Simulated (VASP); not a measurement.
# LaO4 (I4/mmm) in VASP: further runs, part 2 of 2

VASP 6.6.1. Earlier steps stand in the parts before.

## 3. Single point, PBE

This run uses another cell than the first one, of 16.35 Å³/atom.

Contents of INCAR:

```
PREC     = Accurate       # precision mode
ENCUT    = 520            # plane-wave cutoff, eV
EDIFF    = 1E-6           # SCF threshold, eV
ISMEAR   = 0              # smearing method
SIGMA    = 0.1            # smearing width, eV
LREAL    = F              # projectors in reciprocal space
LASPH    = T              # aspherical terms in the spheres
NELM     = 60             # most SCF steps
ALGO     = Normal         # electronic algorithm
ISIF     = 2              # what is computed and relaxed
LWAVE    = F              # write WAVECAR
LCHARG   = F              # write CHGCAR
GGA      = PE             # functional
NBANDS   = 26             # bands
```

Contents of KPOINTS:

```
regular mesh
0
Gamma
  6 6 6
```

Contents of POSCAR:

```
LaO4
1.0
   -2.0155183800      2.0155183800      5.0314775600
    2.0155183800     -2.0155183800      5.0314775600
    2.0155183800      2.0155183800     -5.0314775600
La O
1 4
Direct
    0.0000000000      0.0000000000      0.0000000000
    0.7500000000      0.2500000000      0.5000000000
    0.2500000000      0.7500000000      0.5000000000
    0.3957200100      0.3957200100      0.0000000000
    0.6042799900      0.6042799900      0.0000000000
```

Potentials or basis: VASP PAW PBE potentials, release 64 (La, O).

Launch:

```sh
> cat potpaw_PBE.64/La/POTCAR potpaw_PBE.64/O/POTCAR > POTCAR
> mpirun -np 1 vasp_std > vasp.out
```

Run time: 4.7 min. Hardware: 1 thread of Intel Xeon 8259CL, shared host; peak memory 0.37 GiB.

It converged, with:

```
Free energy            : -24.3381 eV
Pressure               : -20.6 GPa
Largest force          : 3.174 eV/Å
Band gap on the k mesh : zero (an odd number of electrons rules out a gap without spin polarisation)
```

Forces in eV/Å, atoms in the order of the input:
```
La   0.000  0.000  0.000
O    0.000  0.000  0.000
O    0.000  0.000  0.000
O    0.000  0.000  3.174
O    0.000  0.000 -3.174
```

Stress tensor (GPa, compression positive):
```
-16.12   0.00   0.00
  0.00 -16.12   0.00
  0.00   0.00 -29.46
```

Levels at points of the mesh, in eV from the Fermi level:
```tsv
k point	band 14	band 15	band 16	band 17	band 18	band 19	band 20	band 21	band 22	band 23
(0.00, 0.00, 0.00)	-1.47	-1.36	0.09	0.09	0.17	0.17	0.52	1.79	1.89	1.92
(0.50, 0.00, 0.00)	-1.51	-0.77	-0.54	-0.46	-0.05	0.01	0.88	1.71	1.91	1.93
(0.50, 0.50, 0.00)	-1.53	-1.28	-0.10	0.19	0.19	0.46	0.99	1.76	1.76	1.92
(0.50, 0.50, 0.50)	-1.50	-0.97	-0.64	-0.64	0.13	0.13	0.31	1.45	1.90	1.92
```

Caveat: the stress differs along the axes, from -29 to -16 GPa; spin-orbit coupling is left out, which moves the levels of the heavy elements; an odd number of electrons without spin polarisation forces a metal; a magnetic or distorted state may lie lower.

## 4. Single point, PBE

This run uses another cell than the first one, of 11.99 Å³/atom.

Contents of INCAR:

```
SYSTEM = LaO4
  PREC = Accurate
  ENCUT = 520
  EDIFF = 1E-6
  ISMEAR = 0
  SIGMA = 0.1
  LREAL = .FALSE.
  LASPH = .TRUE.
  NELM = 60
  ALGO = Normal
  ISIF = 2
  LWAVE = .FALSE.
  LCHARG = .FALSE.
  GGA = PE
  NBANDS = 26
```

Contents of KPOINTS:

```
Automatic mesh
0
G
  12 12 12
  0 0 0
```

Contents of POSCAR:

```
LaO4
1.0
   -2.1989433687      2.1989433687      3.1000903924
    2.1989433687     -2.1989433687      3.1000903924
    2.1989433687      2.1989433687     -3.1000903924
La O
1 4
Direct
    0.0000000000      0.0000000000      0.0000000000
    0.7500000000      0.2500000000      0.5000000000
    0.2500000000      0.7500000000      0.5000000000
    0.4016000319      0.4016000319      0.0000000000
    0.5983999681      0.5983999681      0.0000000000
```

Launch:

```sh
> cat potpaw_PBE.64/La/POTCAR potpaw_PBE.64/O/POTCAR > POTCAR
> mpirun -np 1 vasp_std > vasp.out
```

It took 7.4 min on 1 thread of Intel Xeon 8259CL, shared host; peak memory 0.4 GiB.

Results (log left out):

```yaml
Free_energy: -30.5716 eV
Pressure: 0.9 GPa
Largest_force: 1.143 eV/Å
Band_gap_on_the_k_mesh: zero (an odd number of electrons rules out a gap without spin polarisation)
```

Forces on the atoms (eV/Å):
```
La   0.000  0.000  0.000
O    0.000  0.000  0.000
O    0.000  0.000  0.000
O    0.000  0.000 -1.143
O    0.000  0.000  1.143
```

Stress tensor (GPa, compression positive):
```
-0.17  0.00  0.00
 0.00 -0.17  0.00
 0.00  0.00  2.93
```

Levels at points of the mesh, in eV from the Fermi level:
```
           k point  band 13  band 14  band 15  band 16  band 17  band 18  band 19  band 20  band 21  band 22
(0.00, 0.00, 0.00)    -4.25    -2.96    -0.51    -0.47    -0.47     0.92     0.92     3.83     3.83     3.83
(0.50, 0.00, 0.00)    -1.92    -1.91    -1.63    -1.27    -1.07    -0.06     0.91     3.72     3.74     3.79
(0.50, 0.50, 0.00)    -1.80    -1.33    -1.21    -1.20    -1.07    -0.84    -0.04     3.58     3.76     3.79
(0.50, 0.50, 0.50)    -2.25    -2.25    -0.99    -0.99    -0.71     0.48     0.48     3.58     3.72     3.75
```

Caveat: the standard files for N, O and F lose accuracy on very short bonds; spin-orbit coupling is left out, which moves the levels of the heavy elements; an odd number of electrons without spin polarisation forces a metal; a magnetic or distorted state may lie lower.

## 5. Relaxation of cell and atoms, PBE

Contents of INCAR:

```
SYSTEM = LaO4
PREC = Accurate
ENCUT = 600
EDIFF = 1E-7
ISMEAR = 0
SIGMA = 0.1
LREAL = .False.
LASPH = .True.
NELM = 60
ALGO = Normal
ISIF = 3
LWAVE = .False.
LCHARG = .False.
GGA = PE
IBRION = 2
NSW = 100
EDIFFG = -0.01
```

Contents of KPOINTS:

```
Automatic mesh
0
Gamma
  12 12 12
  0 0 0
```

Contents of POSCAR:

```
LaO4
1.0
   -2.1955871839      2.1955871839      3.1014566935
    2.1955871839     -2.1955871839      3.1014566935
    2.1955871839      2.1955871839     -3.1014566935
La O
1 4
Direct
    0.0000000000      0.0000000000      0.0000000000
    0.7500000000      0.2500000000      0.5000000000
    0.2500000000      0.7500000000      0.5000000000
    0.4016675442      0.4016675442      0.0000000000
    0.5983324558      0.5983324558      0.0000000000
```

Launch:

```sh
> cat potpaw_PBE.64/La/POTCAR potpaw_PBE.64/O/POTCAR > POTCAR
> mpirun -np 1 vasp_std > vasp.out
```

Run time: 44 min. Hardware: 1 thread of Intel Xeon 8259CL, shared host; peak memory 0.43 GiB.

It converged, with:

- Free energy: -30.5899 eV
- Relaxed volume: 11.96 Å³/atom
- Relaxed cell: a = 4.388 Å, b = 4.388 Å, c = 4.388 Å, α = 119.91°, β = 119.91°, γ = 90.15°
- Space group after relaxing (to 0.1 Å): I4/mmm (No. 139)
- Energy gained by relaxing: 1.9 meV/atom
- Ionic steps: 10
- Pressure after relaxing: 0.0 GPa
- Band gap on the k mesh: zero (an odd number of electrons rules out a gap without spin polarisation)

Forces in eV/Å, atoms in the order of the input:
```
La   0.000  0.000  0.000
O    0.000  0.000  0.000
O    0.000  0.000  0.000
O    0.000  0.000  0.002
O    0.000  0.000 -0.002
```

Step by step:
```
step  energy change (eV)  largest force (eV/Å)  pressure (GPa)  volume (Å³)
   1              0.0000                1.1489            0.96        59.80
   2              0.2627                4.5105           -4.99        60.42
   3             -0.0093                0.0636           -0.26        59.89
   4             -0.0094                0.0096           -0.18        59.89
   5             -0.0094                0.0296           -0.16        59.88
   6             -0.0096                0.0163            0.04        59.79
   7             -0.0096                0.0126            0.10        59.77
   8             -0.0096                0.0638           -0.05        59.81
   9             -0.0096                0.0197            0.04        59.79
  10             -0.0097                0.0023            0.00        59.82
```

Final structure:
```xyz
5
Lattice="-2.1968 2.1968 3.0987 2.1968 -2.1968 3.0987 2.1968 2.1968 -3.0987" Properties=species:S:1:pos:R:3 pbc="T T T"
La    0.0000    0.0000    0.0000
O     0.0000    2.1968    1.5494
O     2.1968    0.0000    1.5494
O     0.0000    0.0000    2.4803
O     0.0000    0.0000    3.7171
```

Levels at points of the mesh, in eV from the Fermi level:
```csv
k point,band 15,band 16,band 17,band 18,band 19,band 20
"(0.00, 0.00, 0.00)",-0.49,-0.43,-0.43,0.93,0.93,3.87
"(0.50, 0.00, 0.00)",-1.57,-1.24,-1.05,-0.06,0.92,3.77
"(0.50, 0.50, 0.00)",-1.18,-1.17,-1.09,-0.82,-0.05,3.62
"(0.50, 0.50, 0.50)",-0.93,-0.93,-0.69,0.49,0.49,3.62
```

Caveat: the standard files for N, O and F lose accuracy on very short bonds; spin-orbit coupling is left out, which moves the levels of the heavy elements; an odd number of electrons without spin polarisation forces a metal; a magnetic or distorted state may lie lower.

## 6. Summary

```csv
task,cell,k mesh,cutoff (eV),gap on the mesh (eV),pressure (GPa),largest force (eV/Å)
single point,"a = 4.389 Å, angles 120.0, 120.0, 90.1°, 5 atoms, atomic positions A",6 × 6 × 6,520,none,1.2,1.16
single point,"a = 5.783 Å, angles 139.2, 139.2, 59.1°, 5 atoms, atomic positions B",6 × 6 × 6,520,none,-20.6,3.17
single point,"a = 4.391 Å, angles 119.9, 119.9, 90.2°, 5 atoms, atomic positions A",12 × 12 × 12,520,none,0.9,1.14
relaxation of cell and atoms,"relaxed from a = 4.389 Å, angles 120.0, 120.0, 90.1°, 5 atoms, atomic positions A",12 × 12 × 12,600,none,0.0,-
```

Alike in all rows: level PBE; potentials or basis VASP PAW PBE potentials, release 64 (La, O); no spin polarisation; smearing gaussian 0.1 eV.

Caveats: spin-orbit coupling is left out, which moves the levels of the heavy elements; an odd number of electrons without spin polarisation forces a metal; a magnetic or distorted state may lie lower; the standard files for N, O and F lose accuracy on very short bonds (at least some runs); the stress differs along the axes, from -29 to -16 GPa (at least some runs).

Total energies depend on the potentials used, so only differences within one code and one set of settings carry meaning.
